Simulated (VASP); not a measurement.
# Mo (C2/c) in VASP: further runs

Mo is run at these levels: PBEsol; tasks: single point.

Program: VASP 6.6.1. These are calculated values, not measurements. Logs are shortened: lines on timing, memory, paths and dates and some standing lists are left out, and cuts for length are marked.

### 1 The cell of the first run

The typed cell holds 2 atoms: a = 2.862 Å, b = 2.862 Å, c = 4.425 Å, α = 97.18°, β = 97.18°, γ = 127.87°.

### 2 Single point, PBEsol (13.72 Å³/atom)

INCAR reads:

```
  ALGO = Normal
  EDIFF = 1E-7
  ENCUT = 520
  GGA = PS
  ISIF = 2
  ISMEAR = -1
  LASPH = True
  LCHARG = False
  LREAL = False
  LWAVE = False
  NBANDS = 21
  NELM = 60
  PREC = Accurate
  SIGMA = 0.1
```

KPOINTS reads:

```
k-points
0
Gamma
  15 15 8
```

POSCAR reads:

```
Mo
1.0
   -1.8183308396      1.8181058135      1.2577157773
    1.8181058135     -1.8183308396      1.2577157773
    2.9995119434      2.9995119434     -1.2581279131
Mo
2
Direct
    0.9999516566      0.0000483434      0.0000000000
    0.7500483434      0.2499516566      0.5000000000
```

Potentials or basis: VASP PAW PBE potentials, release 64 (Mo_sv).

Started as:

```
cat potpaw_PBE.64/Mo_sv/POTCAR > POTCAR
mpirun -np 1 vasp_std > vasp.out
```

OUTCAR:

```text
EDIFF = 1E-7
   ENCUT = 520
   GGA = PS
   ISIF = 2
   ISMEAR = -1
   LASPH = True
   LREAL = False
   NELM = 60
   PREC = Accurate

 ion  position               nearest neighbor table
   1  1.000  0.000  0.000-   2 2.56   2 2.56   2 2.56   2 2.56   2 3.12   2 3.12   2 3.12   2 3.12

   2  0.750  0.250  0.500-   1 2.56   1 2.56   1 2.56   1 2.56   1 3.12   1 3.12   1 3.12   1 3.12

  Warning from LATTYP: Got some problem with cell dimensions!
  Tried to take original basis but could not verify dimensions!
  LATTYP: Found a base centered monoclinic cell.
 ALAT       =     2.5154315747
 B/A-ratio  =     2.0444595215
 C/A-ratio  =     1.7587655124
 COS(beta)  =    -0.2840758552

  Lattice vectors:

 A1 = (   1.8183308396,  -1.8181058135,  -1.2577157773)
 A2 = (  -1.8181058135,   1.8183308396,  -1.2577157773)
 A3 = (   2.9992869173,   2.9992869173,   1.2573036415)

Analysis of symmetry for initial positions (statically):
=====================================================================
 Subroutine PRICEL returns:
 Original cell was already a primitive cell.

 Routine SETGRP: Setting up the symmetry group for a
 base centered monoclinic supercell.

 Subroutine GETGRP returns: Found  4 space group operations
 (whereof  2 operations were pure point group operations)
 out of a pool of  4 trial point group operations.

The static configuration has the point symmetry C_2 .
 The point group associated with its full space group is C_2h.

Analysis of symmetry for dynamics (positions and initial velocities):
=====================================================================
 Subroutine PRICEL returns:
 Original cell was already a primitive cell.

 Routine SETGRP: Setting up the symmetry group for a
 base centered monoclinic supercell.

 Subroutine GETGRP returns: Found  4 space group operations
 (whereof  2 operations were pure point group operations)
 out of a pool of  4 trial point group operations.

The dynamic configuration has the point symmetry C_2 .
 The point group associated with its full space group is C_2h.

 Subroutine INISYM returns: Found  4 space group operations
 (whereof  2 operations are pure point group operations),
 and found     1 'primitive' translations

----------------------------------------------------------------------------------------

                                     Primitive cell

  volume of cell :      27.4361

[... 84 lines left out ...]
   LSORBIT =      F    spin-orbit coupling
   LASPH  =      T    aspherical Exc in radial PAW
   ENCUT  =  520.0 eV  38.22 Ry    6.18 a.u.   5.32  5.32  8.23*2*pi/ulx,y,z
   NELM   =     60;   NELMIN=  2; NELMDL= -5     # of ELM steps
   EDIFF  = 0.1E-06   stopping-criterion for ELM
   LREAL  =      F    real-space projection
   EDIFFG = 0.1E-05   stopping-criterion for IOM
   NSW    =      0    number of steps for IOM
   IBRION =     -1    ionic relax: 0-MD 1-quasi-New 2-CG
   NFREE  =      0    steps in history (QN), initial steepest desc. (CG)
   ISIF   =      2    stress and relaxation
   ISYM   =      2    0-nonsym 1-usesym 2-fastsym
   POTIM  = 0.5000    time-step for ionic-motion
   TEBEG  =    0.0;   TEEND  =   0.0 temperature during run
   PSTRESS=    0.0 pullay stress
   NELECT =      28.0000    total number of electrons
   NUPDOWN=      -1.0000    fix difference up-down
   EMIN   =  10.00;   EMAX   =-10.00  energy-range for DOS
   EFERMI =   0.00;   METHOD = LEGACY
   ISMEAR =    -1;   SIGMA  =   0.10  broadening in eV -4-tet -1-fermi 0-gaus
   EFERMI_NEDOS =   21; number of points for ismear=-14 and -15
   IALGO  =     38    algorithm
   IMIX   =      4    mixing-type and parameters
     AMIX     =   0.40;   BMIX     =  1.00
     AMIX_MAG =   1.60;   BMIX_MAG =  1.00
  volume/ion in A,a.u.               =      13.72        92.57
  Fermi-wavevector in a.u.,A,eV,Ry     =   1.648238  3.114718 36.962787  2.716688
  Thomas-Fermi vector in A             =   2.737561
   LORBIT       =      0    0 simple, 1 ext, 2 COOP (PROOUT), +10 PAW based schemes
   GGA     = PS    functional components
   LHFCALC =     F    Hartree Fock is set to
   AEXX    =    0.0000 exact exchange contribution
   IVDW    =     0    specifies the selected vdW correction
   LEPSILON=     F    determine dielectric tensor
   LRPA    =     F    only Hartree local field effects (RPA)
 non-spin polarized calculation
  energy-cutoff  :      520.00
  volume of cell :       27.44
 maximum number of plane-waves:       759
 NGX is ok and might be reduce to    24

 number of electron      28.0000002 magnetization

 Free energy of the ion-electron system (eV)
  ---------------------------------------------------
  ext. energy  EPLUGINS =         0.00000000
  ---------------------------------------------------
  free energy    TOTEN  =       -22.63021610 eV

  energy without entropy =      -22.58702302  energy(sigma->0) =      -22.60861956

 E-fermi :  14.5043     XC(G=0): -14.2555

 val. band max:       14.5031230639   @ k =   0.2000   0.0667   0.5000
 cond. band min:      14.5050240073   @ k =  -0.0667  -0.2000   0.2500
 fundamental gap:      0.0019009435
 Fermi energy:        14.5042673161

 k-point     1 :       0.0000    0.0000    0.0000
  band No.  band energies     occupation
      1     -46.5538      2.00000
      2     -46.0385      2.00000
      3     -21.6682      2.00000
      4     -20.1952      2.00000
      5     -19.5921      2.00000
      6     -19.3685      2.00000
[... 565 lines left out ...]
     20      23.3106      0.00000
     21      28.0715      0.00000

 [... further k-points ...]

------------------------ aborting loop because EDIFF is reached ----------------------------------------

  FORCE on cell =-STRESS in cart. coord.  units (eV):
  Direction    XX          YY          ZZ          XY          YZ          ZX
  --------------------------------------------------------------------------------------
  -------------------------------------------------------------------------------------
  Total        7.6179098      7.6179098      7.5670561      0.3295535     -0.0020490     -0.0020490
  in kB      444.8602235    444.8602235    441.8905441     19.2448129     -0.1196558     -0.1196560
  external PRESSURE =     443.8703303 kB  Pullay stress =       0.0000000 kB

 VOLUME and BASIS-vectors are now :
 -----------------------------------------------------------------------------
  energy-cutoff  :      520.00
  volume of cell :       27.44
      direct lattice vectors                 reciprocal lattice vectors
    -1.818330840  1.818105813  1.257715777    -0.054119906  0.220874572  0.397561016
     1.818105813 -1.818330840  1.257715777     0.220874572 -0.054119906  0.397561016
     2.999511943  2.999511943 -1.258127913     0.166700040  0.166700040  0.000029825

 POSITION                                       TOTAL-FORCE (eV/Angst)
 -----------------------------------------------------------------------------------
     -1.81816      1.81793      1.25772        -0.005342      0.005342      0.000000
      0.59036      2.40893      0.62865         0.005342     -0.005342     -0.000000
 -----------------------------------------------------------------------------------
    total drift:                               -0.000000      0.000000      0.000000

  FREE ENERGIE OF THE ION-ELECTRON SYSTEM (eV)
  ---------------------------------------------------
  free  energy   TOTEN  =       -22.6302161030 eV

  energy  without entropy=      -22.5870230210  energy(sigma->0) =      -22.60861956
```

stdout:

```text
POSCAR found type information on POSCAR Mo
 POSCAR found :  1 types and       2 ions
 scaLAPACK will be used
 -----------------------------------------------------------------------------
|                                                                             |
|                                                                             |
|     You enforced a specific xc type in the INCAR file but a different       |
|     I HOPE YOU KNOW WHAT YOU ARE DOING!                                     |
|                                                                             |
 -----------------------------------------------------------------------------

 LDA part: xc-table for (Slater+PW92), standard interpolation
 POSCAR, INCAR and KPOINTS ok, starting setup
 FFT: planning ... GRIDC
 FFT: planning ... GRID_SOFT
 FFT: planning ... GRID
 WAVECAR not read
 entering main loop
```

Run time: 7.5 min. Hardware: 1 thread of Oxide Virtual Turin-like, shared host; peak memory 0.29 GiB.

Results:

```
Free energy            : -22.6302 eV
Pressure               : 44.4 GPa
Largest force          : 0.008 eV/Å
Band gap on the k mesh : zero (bands 14 and 15 overlap by 2.19 eV)
```

Forces on the atoms (eV/Å):
```
Mo  -0.005  0.005  0.000
Mo   0.005 -0.005  0.000
```

Levels at points of the mesh, in eV from the Fermi level:
| k point | band 10 | band 11 | band 12 | band 13 | band 14 | band 15 | band 16 | band 17 | band 18 | band 19 |
| --- | --- | --- | --- | --- | --- | --- | --- | --- | --- | --- |
| (0.00, 0.00, 0.00) | -5.95 | -3.00 | -2.77 | -1.49 | 0.37 | 0.84 | 0.94 | 2.54 | 2.59 | 2.68 |
| (0.00, 0.00, 0.50) | -5.51 | -2.64 | -2.64 | -1.65 | -1.65 | 0.28 | 0.28 | 1.62 | 1.62 | 3.77 |

Caveat: the cell stands under pressure; the PAW data sets were made with another functional, which shifts forces and pressure a little.

### 3 Single point, PBEsol (14.34 Å³/atom)

This run uses another cell than the first one, of 14.34 Å³/atom.

INCAR reads:

```
ALGO = Normal
EDIFF = 1E-6
ENCUT = 520
GGA = PS
ISIF = 2
ISMEAR = -1
LASPH = True
LCHARG = True
LELF = True
LREAL = False
LVHAR = True
LWAVE = False
NBANDS = 21
NELM = 60
PREC = Accurate
SIGMA = 0.1
```

KPOINTS is that of step 2.

POSCAR reads:

```
Mo
1.0
   -1.8454741076      1.8452457224      1.2764904226
    1.8452457224     -1.8454741076      1.2764904226
    3.0442873796      3.0442873796     -1.2769087106
Mo
2
Direct
    0.9999516566      0.0000483434      0.0000000000
    0.7500483434      0.2499516566      0.5000000000
```

Potentials or basis: VASP PAW PBE potentials, release 64 (Mo_sv).

Started as:

```
cat potpaw_PBE.64/Mo_sv/POTCAR > POTCAR
mpirun -np 1 vasp_std > vasp.out
```

Wall time 5.9 min (1 thread of Oxide Virtual Turin-like, shared host); peak memory 0.3 GiB.

The run converged. Its results:

```
Free energy            : -22.9050 eV
Pressure               : 26.6 GPa
Largest force          : 0.006 eV/Å
Band gap on the k mesh : zero (bands 14 and 15 overlap by 2.00 eV)
```

Forces on the atoms (eV/Å):
```
Mo  -0.004  0.004  0.000
Mo   0.004 -0.004  0.000
```

Stress tensor (GPa, compression positive):
```
26.70  1.20 -0.01
 1.20 26.70 -0.01
-0.01 -0.01 26.50
```

Levels at points of the mesh, in eV from the Fermi level:
```tsv
k point	band 12	band 13	band 14	band 15	band 16	band 17
(0.00, 0.00, 0.00)	-2.59	-1.37	0.40	0.86	0.94	2.43
(0.00, 0.00, 0.50)	-2.47	-1.59	-1.59	0.30	0.30	1.58
```

Caveat: the cell stands under pressure; the PAW data sets were made with another functional, which shifts forces and pressure a little.

### 4 Single point, PBEsol (14.97 Å³/atom)

This run uses another cell than the first one, of 14.97 Å³/atom.

INCAR reads:

```
SYSTEM = Mo
ALGO     = Normal         ! electronic algorithm
EDIFF    = 1E-7           ! SCF threshold, eV
ENCUT    = 520            ! plane-wave cutoff, eV
GGA      = PS             ! functional
ISIF     = 2              ! what is computed and relaxed
ISMEAR   = -1             ! smearing method
LASPH    = .True.         ! aspherical terms in the spheres
LCHARG   = .False.        ! write CHGCAR
LREAL    = .False.        ! projectors in reciprocal space
LWAVE    = .False.        ! write WAVECAR
NBANDS   = 21             ! bands
NELM     = 100            ! most SCF steps
PREC     = Accurate       ! precision mode
SIGMA    = 0.1            ! smearing width, eV
```

KPOINTS reads:

```
k-points
0
Gamma
  15 15 8
  0 0 0
```

POSCAR reads:

```
Mo
1.0
   -1.8718415858      1.8716099375      1.2947284641
    1.8716099375     -1.8718415858      1.2947284641
    3.0877830758      3.0877830758     -1.2951527284
Mo
2
Direct
    0.9999516566      0.0000483434      0.0000000000
    0.7500483434      0.2499516566      0.5000000000
```

Potentials or basis: VASP PAW PBE potentials, release 64 (Mo_sv).

Started as:

```
cat potpaw_PBE.64/Mo_sv/POTCAR > POTCAR
mpirun -np 1 vasp_std > vasp.out
```

OUTCAR:

```text
SYSTEM = Mo
   EDIFF = 1E-7
   ENCUT = 520
   GGA = PS
   ISIF = 2
   ISMEAR = -1
   LASPH = .True.
   LREAL = .False.
   NELM = 100
   PREC = Accurate

 ion  position               nearest neighbor table
   1  1.000  0.000  0.000-   2 2.63   2 2.63   2 2.63   2 2.63   2 3.21   2 3.21   2 3.21   2 3.21

   2  0.750  0.250  0.500-   1 2.63   1 2.63   1 2.63   1 2.63   1 3.21   1 3.21   1 3.21   1 3.21

  Warning from LATTYP: Got some problem with cell dimensions!
  Tried to take original basis but could not verify dimensions!
  LATTYP: Found a base centered monoclinic cell.
 ALAT       =     2.5894569489
 B/A-ratio  =     2.0444595213
 C/A-ratio  =     1.7587655123
 COS(beta)  =    -0.2840758552

  Lattice vectors:

 A1 = (   1.8718415858,  -1.8716099375,  -1.2947284641)
 A2 = (  -1.8716099375,   1.8718415858,  -1.2947284641)
 A3 = (   3.0875514275,   3.0875514275,   1.2943041998)

Analysis of symmetry for initial positions (statically):
=====================================================================
 Subroutine PRICEL returns:
 Original cell was already a primitive cell.

 Routine SETGRP: Setting up the symmetry group for a
 base centered monoclinic supercell.

[... 167 lines left out ...]

 E-fermi :  12.9824     XC(G=0): -13.7517

 val. band max:       12.9822003330   @ k =  -0.4667  -0.4667   0.2500
 cond. band min:      12.9856883329   @ k =   0.2000   0.0000   0.5000
 fundamental gap:      0.0034879999
 Fermi energy:        12.9824424379

 k-point     1 :       0.0000    0.0000    0.0000
  band No.  band energies     occupation
      1     -47.9844      2.00000
      2     -47.6143      2.00000
      3     -22.8582      2.00000
      4     -21.7429      2.00000
      5     -21.2725      2.00000
      6     -21.0912      2.00000
[... 565 lines left out ...]
     20      20.8501      0.00000
     21      25.8319      0.00000

 [... further k-points ...]

------------------------ aborting loop because EDIFF is reached ----------------------------------------

  FORCE on cell =-STRESS in cart. coord.  units (eV):
  Direction    XX          YY          ZZ          XY          YZ          ZX
  --------------------------------------------------------------------------------------
  -------------------------------------------------------------------------------------
  Total        2.2958217      2.2958217      2.2637658      0.1164611     -0.0021194     -0.0021194
  in kB      122.8958848    122.8958848    121.1799283      6.2341910     -0.1134518     -0.1134517
  external PRESSURE =     122.3238993 kB  Pullay stress =       0.0000000 kB

 VOLUME and BASIS-vectors are now :
 -----------------------------------------------------------------------------
  energy-cutoff  :      520.00
  volume of cell :       29.93
      direct lattice vectors                 reciprocal lattice vectors
    -1.871841586  1.871609937  1.294728464    -0.052572769  0.214560382  0.386195852
     1.871609937 -1.871841586  1.294728464     0.214560382 -0.052572769  0.386195852
     3.087783076  3.087783076 -1.295152728     0.161934550  0.161934550  0.000028973

 POSITION                                       TOTAL-FORCE (eV/Angst)
 -----------------------------------------------------------------------------------
     -1.87166      1.87143      1.29473        -0.003128      0.003128      0.000000
      0.60773      2.47982      0.64715         0.003128     -0.003128     -0.000000
 -----------------------------------------------------------------------------------
    total drift:                               -0.000000      0.000000     -0.000000

  FREE ENERGIE OF THE ION-ELECTRON SYSTEM (eV)
  ---------------------------------------------------
  free  energy   TOTEN  =       -23.0551509679 eV

  energy  without entropy=      -23.0090172783  energy(sigma->0) =      -23.03208412
```

OSZICAR:

```text
N       E                     dE             d eps       ncg     rms          rms(c)
DAV:   1     0.273009672884E+03    0.27301E+03   -0.16838E+04 20512   0.140E+03
DAV:   2    -0.186327202911E+02   -0.29164E+03   -0.28317E+03 22917   0.435E+02
DAV:   3    -0.243263290480E+02   -0.56936E+01   -0.56251E+01 23642   0.621E+01
DAV:   4    -0.243516135005E+02   -0.25284E-01   -0.25272E-01 22591   0.446E+00
DAV:   5    -0.243517815044E+02   -0.16800E-03   -0.16800E-03 24164   0.353E-01    0.248E+01
DAV:   6    -0.232326849279E+02    0.11191E+01   -0.19889E+00 23211   0.124E+01    0.755E+00
DAV:   7    -0.230657763128E+02    0.16691E+00   -0.43208E-01 24471   0.527E+00    0.111E+00
DAV:   8    -0.230551314988E+02    0.10645E-01   -0.92617E-03 21656   0.923E-01    0.230E-01
DAV:   9    -0.230551388125E+02   -0.73136E-05   -0.23606E-04 27943   0.152E-01    0.972E-02
DAV:  10    -0.230551507965E+02   -0.11984E-04   -0.24314E-05 22511   0.449E-02    0.999E-03
DAV:  11    -0.230551511220E+02   -0.32546E-06   -0.11348E-06 24051   0.971E-03    0.617E-03
DAV:  12    -0.230551509716E+02    0.15042E-06   -0.75659E-08 14523   0.257E-03    0.553E-04
DAV:  13    -0.230551509679E+02    0.36498E-08   -0.50703E-09 12983   0.828E-04
   1 F= -.23055151E+02 E0= -.23032084E+02  d E =-.461337E-01
```

Run time: 7.1 min. Hardware: 1 thread of Oxide Virtual Turin-like, shared host; peak memory 0.31 GiB.

What came out:

| Property | Result |
| --- | --- |
| Free energy | -23.0552 eV |
| Pressure | 12.2 GPa |
| Largest force | 0.004 eV/Å |
| Band gap on the k mesh | zero (bands 14 and 15 overlap by 1.82 eV) |

Forces on the atoms (eV/Å):
```
Mo  -0.003  0.003  0.000
Mo   0.003 -0.003  0.000
```

Caveat: the cell stands under pressure; the PAW data sets were made with another functional, which shifts forces and pressure a little.

### 5 Summary

```tsv
cell	gap on the mesh (eV)	pressure (GPa)	largest force (eV/Å)
a = 2.862, b = 2.862, c = 4.425 Å, angles 97.2, 97.2, 127.9°, 2 atoms	none	44.4	0.01
a = 2.905, b = 2.905, c = 4.491 Å, angles 97.2, 97.2, 127.9°, 2 atoms	none	26.6	0.01
a = 2.947, b = 2.947, c = 4.555 Å, angles 97.2, 97.2, 127.9°, 2 atoms	none	12.2	-
```

Alike in all rows: task single point; level PBEsol; potentials or basis VASP PAW PBE potentials, release 64 (Mo_sv); no spin polarisation; k mesh 15 × 15 × 8; cutoff (eV) 520; smearing fermi-dirac 0.1 eV.

Caveats: the cell stands under pressure; the PAW data sets were made with another functional, which shifts forces and pressure a little.

Absolute energies hang on the potentials; compare differences alone.
